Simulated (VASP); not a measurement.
# BN (Cmcm) in VASP: single point with LDA

Aim: the single point of BN with LDA.

Everything below comes from runs of VASP 6.6.1. Logs are shortened: lines on timing, memory, paths and dates and some standing lists are left out, and cuts for length are marked.

## 1. The cell of the first run

The typed cell holds 36 atoms: a = 7.465 Å, b = 7.465 Å, c = 6.495 Å, α = 90.00°, β = 90.00°, γ = 120.00°.

## 2. Single point, LDA

Input file INCAR:

```
ALGO = Normal ; EDIFF = 1E-6
ENCUT = 600 ; GGA_COMPAT = F
ISIF = 2 ; ISMEAR = -1
LASPH = T ; LCHARG = F
LREAL = Auto ; LWAVE = F
NBANDS = 96 ; NELM = 120
PREC = Accurate ; SIGMA = 0.01
```

Input file KPOINTS:

```
Automatic mesh
0
Gamma
  1 1 1
  0.25 0.25 0.25
```

Input file POSCAR:

```
BN
1.0
    7.4650312809      0.0000000000      0.0000000000
   -3.7325156404      6.4649067293      0.0000000000
    0.0000000000      0.0000000000      6.4954828800
B N
18 18
Direct
    0.1111968464      0.2221364869      0.2500000000
    0.2221364869      0.1111968464      0.7500000000
    0.1111968464      0.5554698202      0.2500000000
    0.2221364869      0.4445301798      0.7500000000
    0.1111968464      0.8888031536      0.2500000000
    0.2221364869      0.7778635131      0.7500000000
    0.4445301798      0.2221364869      0.2500000000
    0.5554698202      0.1111968464      0.7500000000
    0.4445301798      0.5554698202      0.2500000000
    0.5554698202      0.4445301798      0.7500000000
    0.4445301798      0.8888031536      0.2500000000
    0.5554698202      0.7778635131      0.7500000000
    0.7778635131      0.2221364869      0.2500000000
    0.8888031536      0.1111968464      0.7500000000
    0.7778635131      0.5554698202      0.2500000000
    0.8888031536      0.4445301798      0.7500000000
    0.7778635131      0.8888031536      0.2500000000
    0.8888031536      0.7778635131      0.7500000000
    0.1114069253      0.2219264080      0.7500000000
    0.2219264080      0.1114069253      0.2500000000
    0.1114069253      0.5552597414      0.7500000000
    0.2219264080      0.4447402586      0.2500000000
    0.1114069253      0.8885930747      0.7500000000
    0.2219264080      0.7780735920      0.2500000000
    0.4447402586      0.2219264080      0.7500000000
    0.5552597414      0.1114069253      0.2500000000
    0.4447402586      0.5552597414      0.7500000000
    0.5552597414      0.4447402586      0.2500000000
    0.4447402586      0.8885930747      0.7500000000
    0.5552597414      0.7780735920      0.2500000000
    0.7780735920      0.2219264080      0.7500000000
    0.8885930747      0.1114069253      0.2500000000
    0.7780735920      0.5552597414      0.7500000000
    0.8885930747      0.4447402586      0.2500000000
    0.7780735920      0.8885930747      0.7500000000
    0.8885930747      0.7780735920      0.2500000000
```

Potentials or basis: VASP PAW LDA potentials, release 64 (B, N).

Command:

```
cat potpaw_LDA.64/B/POTCAR potpaw_LDA.64/N/POTCAR > POTCAR
mpirun -np 1 vasp_std > vasp.out
```

OUTCAR:

```text
EDIFF = 1E-6
   ENCUT = 600
   ISIF = 2
   ISMEAR = -1
   LASPH = T
   LREAL = Auto
   NELM = 120
   PREC = Accurate

 ion  position               nearest neighbor table
   1  0.111  0.222  0.250-  20 1.43  22 1.44  32 1.44
   2  0.222  0.111  0.750-  19 1.43  23 1.44  25 1.44
   3  0.111  0.555  0.250-  22 1.43  34 1.44  24 1.44
   4  0.222  0.445  0.750-  21 1.43  27 1.44  19 1.44
   5  0.111  0.889  0.250-  24 1.43  20 1.44  36 1.44
   6  0.222  0.778  0.750-  23 1.43  21 1.44  29 1.44
[... 28 lines left out ...]
  35  0.778  0.889  0.750-  18 1.43  14 1.44  12 1.44
  36  0.889  0.778  0.250-  17 1.43   5 1.44  15 1.44

  LATTYP: Found a hexagonal cell.
 ALAT       =     7.4650312809
 C/A-ratio  =     0.8701213211

  Lattice vectors:

 A1 = (   7.4650312809,   0.0000000000,   0.0000000000)
 A2 = (  -3.7325156404,   6.4649067293,   0.0000000000)
 A3 = (   0.0000000000,   0.0000000000,   6.4954828800)

Analysis of symmetry for initial positions (statically):
=====================================================================
 Subroutine PRICEL returns following result:

  LATTYP: Found a hexagonal cell.
 ALAT       =     2.4883437608
 C/A-ratio  =     2.6103639627

  Lattice vectors:

 A1 = (   2.4883437608,   0.0000000000,   0.0000000000)
 A2 = (  -1.2441718800,   2.1549689096,   0.0000000000)
 A3 = (   0.0000000000,   0.0000000000,   6.4954828800)

   9 primitive cells build up your supercell.

 Routine SETGRP: Setting up the symmetry group for a
 hexagonal supercell.

 Subroutine GETGRP returns: Found  8 space group operations
 (whereof  4 operations were pure point group operations)
 out of a pool of 24 trial point group operations.

The static configuration has the point symmetry C_2h.
 The point group associated with its full space group is D_2h.

Analysis of symmetry for dynamics (positions and initial velocities):
=====================================================================
 Subroutine PRICEL returns following result:

  LATTYP: Found a hexagonal cell.
 ALAT       =     2.4883437608
 C/A-ratio  =     2.6103639627

  Lattice vectors:

 A1 = (   2.4883437608,   0.0000000000,   0.0000000000)
 A2 = (  -1.2441718800,   2.1549689096,   0.0000000000)
 A3 = (   0.0000000000,   0.0000000000,   6.4954828800)

   9 primitive cells build up your supercell.

 Routine SETGRP: Setting up the symmetry group for a
 hexagonal supercell.

 Subroutine GETGRP returns: Found  8 space group operations
 (whereof  4 operations were pure point group operations)
 out of a pool of 24 trial point group operations.

The dynamic configuration has the point symmetry C_2h.
 The point group associated with its full space group is D_2h.

 Subroutine INISYM returns: Found  8 space group operations
 (whereof  4 operations are pure point group operations),
 and found     9 'primitive' translations

----------------------------------------------------------------------------------------

                                     Primitive cell

  volume of cell :      34.8308

  direct lattice vectors                    reciprocal lattice vectors
     2.488343761  0.000000000  0.000000000     0.401873735  0.232021909  0.000000000
    -1.244171880  2.154968910  0.000000000     0.000000000  0.464043818  0.000000000
     0.000000000  0.000000000  6.495482880     0.000000000  0.000000000  0.153953142

  length of vectors
     2.488343761  2.488343760  6.495482880     0.464043818  0.464043818  0.153953142

  position of ions in fractional coordinates (direct lattice)
     0.333590539  0.666409461  0.250000000
     0.666409461  0.333590539  0.750000000
     0.334220776  0.665779224  0.750000000
     0.665779224  0.334220776  0.250000000

  ion indices of the primitive-cell ions
   primitive index   ion index
                 1           1
                 2           2
                 3          19
                 4          20

----------------------------------------------------------------------------------------

 KPOINTS: Automatic mesh

Automatic generation of k-mesh.
 Grid dimensions read from file:
 generate k-points for:    1    1    1

 Generating k-lattice:

  Cartesian coordinates                     Fractional coordinates (reciprocal lattice)
     0.133957912  0.077340636  0.000000000     1.000000000  0.000000000  0.000000000
     0.000000000  0.154681273  0.000000000     0.000000000  1.000000000  0.000000000
     0.000000000  0.000000000  0.153953142     0.000000000  0.000000000  1.000000000

  Length of vectors
     0.154681273  0.154681273  0.153953142

  Shift w.r.t. Gamma in fractional coordinates (k-lattice)
     0.250000000  0.250000000  0.250000000

 Subroutine IBZKPT returns following result:
 ===========================================

 Found      2 irreducible k-points:

 Following reciprocal coordinates:
            Coordinates               Weight
  0.250000  0.250000  0.250000      4.000000
 -0.250000  0.500000  0.250000      8.000000
   k-points           NKPTS =      2   k-points in BZ     NKDIM =      2   number of bands    NBANDS=     96
   number of dos      NEDOS =    301   number of ions     NIONS =     36
   total plane-waves  NPLWV = 194400
   dimension x,y,z NGX =    60 NGY =   60 NGZ =   54
   dimension x,y,z NGXF=   120 NGYF=  120 NGZF=  108
   ions per type =              18  18
   NGX,Y,Z   is equivalent  to a cutoff of  13.36, 13.36, 13.82 a.u.
   NGXF,Y,Z  is equivalent  to a cutoff of  26.72, 26.72, 27.64 a.u.
 SYSTEM =  unknown system
   PREC   = accura    normal or accurate (medium, high low for compatibility)
   ISTART =      0    job   : 0-new  1-cont  2-samecut
   ICHARG =      2    charge: 1-file 2-atom 10-const
   ISPIN  =      1    spin polarized calculation?
   LNONCOLLINEAR =      F non collinear calculations
   LSORBIT =      F    spin-orbit coupling
   LASPH  =      T    aspherical Exc in radial PAW
   ENCUT  =  600.0 eV  44.10 Ry    6.64 a.u.  14.91 14.91 12.97*2*pi/ulx,y,z
   NELM   =    120;   NELMIN=  2; NELMDL= -5     # of ELM steps
   EDIFF  = 0.1E-05   stopping-criterion for ELM
   LREAL  =      T    real-space projection
   EDIFFG = 0.1E-04   stopping-criterion for IOM
   NSW    =      0    number of steps for IOM
   IBRION =     -1    ionic relax: 0-MD 1-quasi-New 2-CG
   NFREE  =      0    steps in history (QN), initial steepest desc. (CG)
   ISIF   =      2    stress and relaxation
   ISYM   =      2    0-nonsym 1-usesym 2-fastsym
   POTIM  = 0.5000    time-step for ionic-motion
   TEBEG  =    0.0;   TEEND  =   0.0 temperature during run
   PSTRESS=    0.0 pullay stress
   NELECT =     144.0000    total number of electrons
   NUPDOWN=      -1.0000    fix difference up-down
   EMIN   =  10.00;   EMAX   =-10.00  energy-range for DOS
   EFERMI =   0.00;   METHOD = LEGACY
   ISMEAR =    -1;   SIGMA  =   0.01  broadening in eV -4-tet -1-fermi 0-gaus
   EFERMI_NEDOS =   21; number of points for ismear=-14 and -15
   IALGO  =     38    algorithm
   IMIX   =      4    mixing-type and parameters
     AMIX     =   0.40;   BMIX     =  1.00
     AMIX_MAG =   1.60;   BMIX_MAG =  1.00
  volume/ion in A,a.u.               =       8.71        58.76
  Fermi-wavevector in a.u.,A,eV,Ry     =   1.263166  2.387038 21.709310  1.595589
  Thomas-Fermi vector in A             =   2.396537
   LORBIT       =      0    0 simple, 1 ext, 2 COOP (PROOUT), +10 PAW based schemes
   GGA     = CA    functional components
   LHFCALC =     F    Hartree Fock is set to
   AEXX    =    0.0000 exact exchange contribution
   IVDW    =     0    specifies the selected vdW correction
   LEPSILON=     F    determine dielectric tensor
   LRPA    =     F    only Hartree local field effects (RPA)
 non-spin polarized calculation
  energy-cutoff  :      600.00
  volume of cell :      313.48
 maximum number of plane-waves:     10470
   NGX = 29   NGY = 29   NGZ = 25

 number of electron     144.0000008 magnetization

 Free energy of the ion-electron system (eV)
  ---------------------------------------------------
  ext. energy  EPLUGINS =         0.00000000
  ---------------------------------------------------
  free energy    TOTEN  =      -347.72837968 eV

  energy without entropy =     -347.72837968  energy(sigma->0) =     -347.72837968

 E-fermi :   2.4730     XC(G=0): -10.6982

 val. band max:        2.1654802017   @ k =   0.2500   0.2500   0.2500
 cond. band min:       6.7829370613   @ k =   0.2500   0.2500   0.2500
 fundamental gap:      4.6174568596
 Fermi energy:         2.4730215037

 k-point     1 :       0.2500    0.2500    0.2500
  band No.  band energies     occupation
      1     -14.8601      2.00000
      2     -14.6120      2.00000
      3     -14.3325      2.00000
      4     -14.3325      2.00000
      5     -14.1011      2.00000
      6     -14.1011      2.00000
[... 76 lines left out ...]
     83       8.9608      0.00000
     84       9.4583      0.00000

 k-point     2 :      -0.2500    0.5000    0.2500
  band No.  band energies     occupation
      1     -14.8611      2.00000
      2     -14.6130      2.00000
      3     -14.3335      2.00000
      4     -14.3309      2.00000
      5     -14.1023      2.00000
      6     -14.0994      2.00000
[... 76 lines left out ...]
     83       8.9931      0.00000
     84       9.4753      0.00000
 [bands above 84 left out]

------------------------ aborting loop because EDIFF is reached ----------------------------------------

  FORCE on cell =-STRESS in cart. coord.  units (eV):
  Direction    XX          YY          ZZ          XY          YZ          ZX
  --------------------------------------------------------------------------------------
  -------------------------------------------------------------------------------------
  Total        2.8808174      1.6290217     -0.6082978     -1.0840869     -0.0000000      0.0000000
  in kB       14.7238360      8.3259176     -3.1090053     -5.5407599     -0.0000000      0.0000000
  external PRESSURE =       6.6469161 kB  Pullay stress =       0.0000000 kB

 VOLUME and BASIS-vectors are now :
 -----------------------------------------------------------------------------
  energy-cutoff  :      600.00
  volume of cell :      313.48
      direct lattice vectors                 reciprocal lattice vectors
     7.465031281  0.000000000  0.000000000     0.133957912  0.077340636  0.000000000
    -3.732515640  6.464906729  0.000000000     0.000000000  0.154681273  0.000000000
     0.000000000  0.000000000  6.495482880     0.000000000  0.000000000  0.153953142

 POSITION                                       TOTAL-FORCE (eV/Angst)
 -----------------------------------------------------------------------------------
      0.00096      1.43609      1.62387        -0.183062      0.105691      0.000000
      1.24321      0.71888      4.87161         0.183062     -0.105691     -0.000000
     -1.24321      3.59106      1.62387        -0.183062      0.105691      0.000000
     -0.00096      2.87385      4.87161         0.183062     -0.105691      0.000000
     -2.48738      5.74603      1.62387        -0.183062      0.105691      0.000000
     -1.24513      5.02882      4.87161         0.183062     -0.105691      0.000000
[... 28 lines left out ...]
      2.49166      5.74467      4.87161        -0.184914      0.106760      0.000000
      3.72920      5.03017      1.62387         0.184914     -0.106760     -0.000000
 -----------------------------------------------------------------------------------
    total drift:                               -0.000000      0.000000     -0.000000

  FREE ENERGIE OF THE ION-ELECTRON SYSTEM (eV)
  ---------------------------------------------------
  free  energy   TOTEN  =      -347.7283796775 eV

  energy  without entropy=     -347.7283796775  energy(sigma->0) =     -347.72837968
```

Wall time 70 s (1 thread of Intel Xeon 8481C, shared host); peak memory 0.34 GiB.

What came out:

| Property | Result |
| --- | --- |
| Free energy | -347.7284 eV |
| Pressure | 0.7 GPa |
| Largest force | 0.214 eV/Å |
| Band gap on the k mesh | 4.62 eV |

Forces in eV/Å, atoms in the order of the input:
```
B   -0.183  0.106  0.000
B    0.183 -0.106  0.000
B   -0.183  0.106  0.000
B    0.183 -0.106  0.000
B   -0.183  0.106  0.000
B    0.183 -0.106  0.000
B   -0.183  0.106  0.000
B    0.183 -0.106  0.000
B   -0.183  0.106  0.000
B    0.183 -0.106  0.000
B   -0.183  0.106  0.000
B    0.183 -0.106  0.000
B   -0.183  0.106  0.000
B    0.183 -0.106  0.000
B   -0.183  0.106  0.000
B    0.183 -0.106  0.000
B   -0.183  0.106  0.000
B    0.183 -0.106  0.000
N   -0.185  0.107  0.000
N    0.185 -0.107  0.000
N   -0.185  0.107  0.000
N    0.185 -0.107  0.000
N   -0.185  0.107  0.000
N    0.185 -0.107  0.000
N   -0.185  0.107  0.000
N    0.185 -0.107  0.000
N   -0.185  0.107  0.000
N    0.185 -0.107  0.000
N   -0.185  0.107  0.000
N    0.185 -0.107  0.000
N   -0.185  0.107  0.000
N    0.185 -0.107  0.000
N   -0.185  0.107  0.000
N    0.185 -0.107  0.000
N   -0.185  0.107  0.000
N    0.185 -0.107  0.000
```

Levels at points of the mesh, in eV from the valence-band top:
| k point | band 69 | band 70 | band 71 | band 72 | band 73 | band 74 | band 75 | band 76 |
| --- | --- | --- | --- | --- | --- | --- | --- | --- |
| (0.25, 0.25, 0.25) | -0.41 | -0.33 | -0.33 | 0.00 | 4.62 | 4.70 | 4.70 | 5.39 |

Caveat: a shifted mesh leaves out Γ, where band edges can lie. A k mesh can miss the band edges.
